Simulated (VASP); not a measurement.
# Y (Im-3m) in VASP: further runs, part 2 of 2

VASP 6.6.1.

## 3. Single point, r2SCAN

This run uses another cell than the first one, of 33.64 Å³/atom.

Contents of POSCAR:

```
Y
1.0
   -2.0336383840      2.0336383840      2.0336383840
    2.0336383840     -2.0336383840      2.0336383840
    2.0336383840      2.0336383840     -2.0336383840
Y
1
Direct
    0.0000000000      0.0000000000      0.0000000000
```

Contents of INCAR.step1:

```
ALGO = Normal
EDIFF = 1E-4
ENCUT = 520
GGA = PE
ISMEAR = 0
LASPH = T
LCHARG = F
LREAL = F
LWAVE = T
NBANDS = 12
NELM = 80
PREC = Accurate
SIGMA = 0.05
```

Contents of INCAR.step2:

```
ALGO = Normal
EDIFF = 1E-6
ENCUT = 520
ISIF = 2
ISMEAR = 0
ISTART = 1
LASPH = T
LCHARG = F
LMIXTAU = T
LREAL = F
LWAVE = F
METAGGA = R2SCAN
NBANDS = 12
NELM = 80
PREC = Accurate
SIGMA = 0.05
```

Contents of KPOINTS:

```
k-points
0
Gamma
  15 15 15
```

Potentials or basis: VASP PAW PBE potentials, release 64 (Y_sv).

The run is started by

```console
$ cat potpaw_PBE.64/Y_sv/POTCAR > POTCAR
$ cp INCAR.step1 INCAR
$ mpirun -np 1 vasp_std > vasp.out
$ cp INCAR.step2 INCAR
$ mpirun -np 1 vasp_std > vasp.out
```

OUTCAR:

```text
EDIFF = 1E-6
   ENCUT = 520
   ISIF = 2
   ISMEAR = 0
   ISTART = 1
   LASPH = T
   LREAL = F
   METAGGA = R2SCAN
   NELM = 80
   PREC = Accurate

 ion  position               nearest neighbor table
   1  0.000  0.000  0.000-

  LATTYP: Found a body centered cubic cell.
 ALAT       =     4.0672767680

  Lattice vectors:

 A1 = (  -2.0336383840,   2.0336383840,   2.0336383840)
 A2 = (   2.0336383840,  -2.0336383840,   2.0336383840)
 A3 = (   2.0336383840,   2.0336383840,  -2.0336383840)

Analysis of symmetry for initial positions (statically):
=====================================================================
 Subroutine PRICEL returns:
 Original cell was already a primitive cell.

 Routine SETGRP: Setting up the symmetry group for a
 body centered cubic supercell.

 Subroutine GETGRP returns: Found 48 space group operations
 (whereof 48 operations were pure point group operations)
 out of a pool of 48 trial point group operations.

The static configuration has the point symmetry O_h .

Analysis of symmetry for dynamics (positions and initial velocities):
=====================================================================
 Subroutine PRICEL returns:
 Original cell was already a primitive cell.

 Routine SETGRP: Setting up the symmetry group for a
 body centered cubic supercell.

 Subroutine GETGRP returns: Found 48 space group operations
 (whereof 48 operations were pure point group operations)
 out of a pool of 48 trial point group operations.

The dynamic configuration has the point symmetry O_h .

 Subroutine INISYM returns: Found 48 space group operations
 (whereof 48 operations are pure point group operations),
 and found     1 'primitive' translations

----------------------------------------------------------------------------------------

                                     Primitive cell

  volume of cell :      33.6420
[... 112 lines left out ...]
   METAGGA = R2SCAN    functional components
   LHFCALC =     F    Hartree Fock is set to
   AEXX    =    0.0000 exact exchange contribution
   IVDW    =     0    specifies the selected vdW correction
   LEPSILON=     F    determine dielectric tensor
   LRPA    =     F    only Hartree local field effects (RPA)
 non-spin polarized calculation
 Gauss-broadening in eV      SIGMA  =   0.05
  energy-cutoff  :      520.00
  volume of cell :       33.64
 maximum number of plane-waves:       937
   NGX = 13   NGY = 13   NGZ = 13

 number of electron      11.0000000 magnetization

 Free energy of the ion-electron system (eV)
  ---------------------------------------------------
  ext. energy  EPLUGINS =         0.00000000
  ---------------------------------------------------
  free energy    TOTEN  =       -20.17347242 eV

  energy without entropy =      -20.17021630  energy(sigma->0) =      -20.17184436

 E-fermi :   3.0794     XC(G=0):  -9.9606

 val. band max:        3.0707306655   @ k =   0.2667   0.2000  -0.0000
 cond. band min:       3.0935701589   @ k =   0.2667   0.1333   0.1333
 fundamental gap:      0.0228394934
 Fermi energy:         3.0794185464

 k-point     1 :       0.0000    0.0000    0.0000
  band No.  band energies     occupation
      1     -41.3884      2.00000
      2     -20.4372      2.00000
      3     -20.4372      2.00000
      4     -20.4372      2.00000
      5      -1.9338      2.00000
      6       5.0257      0.00000
      7       5.0257      0.00000
      8       5.0257      0.00000
      9       6.8286      0.00000
     10       6.8286      0.00000
     11      13.6737      0.00000
     12      13.6737      0.00000
[... 331 lines left out ...]
 k-point    24 :       0.4000    0.2000    0.0000
  band No.  band energies     occupation
      1     -41.3185      2.00000
      2     -20.8954      2.00000
      3     -20.6760      2.00000
      4     -20.4894      2.00000
      5       1.7939      2.00000
      6       3.1450      0.06359
      7       3.2798      0.00000
      8       6.7014      0.00000
      9       7.4786      0.00000
     10       9.8462      0.00000
     11      10.3356      0.00000
     12      12.2501      0.00000

 [... further k-points ...]

------------------------ aborting loop because EDIFF is reached ----------------------------------------

  FORCE on cell =-STRESS in cart. coord.  units (eV):
  Direction    XX          YY          ZZ          XY          YZ          ZX
  --------------------------------------------------------------------------------------
  -------------------------------------------------------------------------------------
  Total        0.0229489      0.0229489      0.0229489      0.0000000      0.0000000      0.0000000
  in kB        1.0929256      1.0929256      1.0929256      0.0000000      0.0000000      0.0000000
  external PRESSURE =       1.0929256 kB  Pullay stress =       0.0000000 kB

 VOLUME and BASIS-vectors are now :
 -----------------------------------------------------------------------------
  energy-cutoff  :      520.00
  volume of cell :       33.64
      direct lattice vectors                 reciprocal lattice vectors
    -2.033638384  2.033638384  2.033638384     0.000000000  0.245864754  0.245864754
     2.033638384 -2.033638384  2.033638384     0.245864754  0.000000000  0.245864754
     2.033638384  2.033638384 -2.033638384     0.245864754  0.245864754  0.000000000

 POSITION                                       TOTAL-FORCE (eV/Angst)
 -----------------------------------------------------------------------------------
      0.00000      0.00000      0.00000         0.000000      0.000000     -0.000000
 -----------------------------------------------------------------------------------
    total drift:                                0.000000     -0.000000      0.000000

  FREE ENERGIE OF THE ION-ELECTRON SYSTEM (eV)
  ---------------------------------------------------
  free  energy   TOTEN  =       -20.1734724172 eV

  energy  without entropy=      -20.1702163018  energy(sigma->0) =      -20.17184436
```

OSZICAR.step1:

```text
N       E                     dE             d eps       ncg     rms          rms(c)
DAV:   1     0.239941481987E+02    0.23994E+02   -0.55522E+03  2880   0.829E+02
DAV:   2    -0.527763078444E+01   -0.29272E+02   -0.28508E+02  3508   0.163E+02
DAV:   3    -0.650462118201E+01   -0.12270E+01   -0.12054E+01  4060   0.212E+01
DAV:   4    -0.653818745306E+01   -0.33566E-01   -0.33536E-01  3296   0.328E+00
DAV:   5    -0.653880082451E+01   -0.61337E-03   -0.61335E-03  3692   0.365E-01    0.239E+01
DAV:   6    -0.635166231043E+01    0.18714E+00   -0.20490E-01  3124   0.306E+00    0.145E+01
DAV:   7    -0.631122388263E+01    0.40438E-01   -0.30507E-01  3388   0.367E+00    0.114E+00
DAV:   8    -0.630761397436E+01    0.36099E-02   -0.39232E-02  3324   0.155E+00    0.229E-01
DAV:   9    -0.630734437055E+01    0.26960E-03   -0.82887E-04  3488   0.246E-01    0.112E-01
DAV:  10    -0.630727219162E+01    0.72179E-04   -0.28307E-04  3144   0.138E-01
   1 F= -.63072722E+01 E0= -.63054432E+01  d E =-.365800E-02
```

Wall time 2.2 min (1 thread of AMD EPYC 9R45 (Zen 5), shared host); peak memory 0.19 GiB.

Results:

| Item | Value |
| --- | --- |
| Free energy | -20.1735 eV |
| Pressure | 0.1 GPa |
| Band gap on the k mesh | zero (an odd number of electrons rules out a gap without spin polarisation) |

Levels at points of the mesh, in eV from the Fermi level:
```
           k point  band 3  band 4  band 5  band 6  band 7  band 8
(0.00, 0.00, 0.00)  -23.52  -23.52   -5.01    1.95    1.95    1.95
```

Caveat: the PAW data sets were made with another functional, which shifts forces and pressure a little.

## 4. Single point, r2SCAN

This run uses another cell than the first one, of 33.98 Å³/atom.

Contents of POSCAR:

```
Y
1.0
   -2.0403947073      2.0403947073      2.0403947073
    2.0403947073     -2.0403947073      2.0403947073
    2.0403947073      2.0403947073     -2.0403947073
Y
1
Direct
    0.0000000000      0.0000000000      0.0000000000
```

Contents of INCAR.step1:

```
  ALGO = Normal
  EDIFF = 1E-4
  ENCUT = 520
  GGA = PE
  ISMEAR = 0
  LASPH = True
  LCHARG = False
  LREAL = False
  LWAVE = True
  NBANDS = 12
  NELM = 60
  PREC = Accurate
  SIGMA = 0.05
```

Contents of INCAR.step2:

```
  ALGO = Normal
  EDIFF = 1E-6
  ENCUT = 520
  ISIF = 2
  ISMEAR = 0
  ISTART = 1
  LASPH = True
  LCHARG = False
  LMIXTAU = True
  LREAL = False
  LWAVE = False
  METAGGA = R2SCAN
  NBANDS = 12
  NELM = 60
  PREC = Accurate
  SIGMA = 0.05
```

KPOINTS is that of step 3.

The run is started by

```console
$ cat potpaw_PBE.64/Y_sv/POTCAR > POTCAR
$ cp INCAR.step1 INCAR
$ mpirun -np 1 vasp_std > vasp.out
$ cp INCAR.step2 INCAR
$ mpirun -np 1 vasp_std > vasp.out
```

It took 2 min on 1 thread of AMD EPYC 9R45 (Zen 5), shared host; peak memory 0.19 GiB.

The run converged. Its results:

```yaml
Free_energy: -20.1733 eV
Pressure: -0.3 GPa
Band_gap_on_the_k_mesh: zero (an odd number of electrons rules out a gap without spin polarisation)
```

Levels at points of the mesh, in eV from the Fermi level:
| k point | band 2 | band 3 | band 4 | band 5 | band 6 | band 7 | band 8 | band 9 |
| --- | --- | --- | --- | --- | --- | --- | --- | --- |
| (0.00, 0.00, 0.00) | -23.55 | -23.55 | -23.55 | -5.00 | 1.93 | 1.93 | 1.93 | 3.72 |

Caveat: the PAW data sets were made with another functional, which shifts forces and pressure a little.

## 5. Overview

```csv
cell,gap on the mesh (eV),pressure (GPa)
"a = 3.511 Å, angles 109.5°, 1 atom",none,0.5
"a = 3.522 Å, angles 109.5°, 1 atom",none,0.1
"a = 3.534 Å, angles 109.5°, 1 atom",none,-0.3
```

Alike in all rows: task single point; level r2SCAN; potentials or basis VASP PAW PBE potentials, release 64 (Y_sv); no spin polarisation; k mesh 15 × 15 × 15; cutoff (eV) 520; smearing gaussian 0.05 eV.

Caveats: the PAW data sets were made with another functional, which shifts forces and pressure a little.

Total energies depend on the potentials used, so only differences within one code and one set of settings carry meaning.

The gap in the log of VASP goes by the Fermi energy; the results here count the filled bands.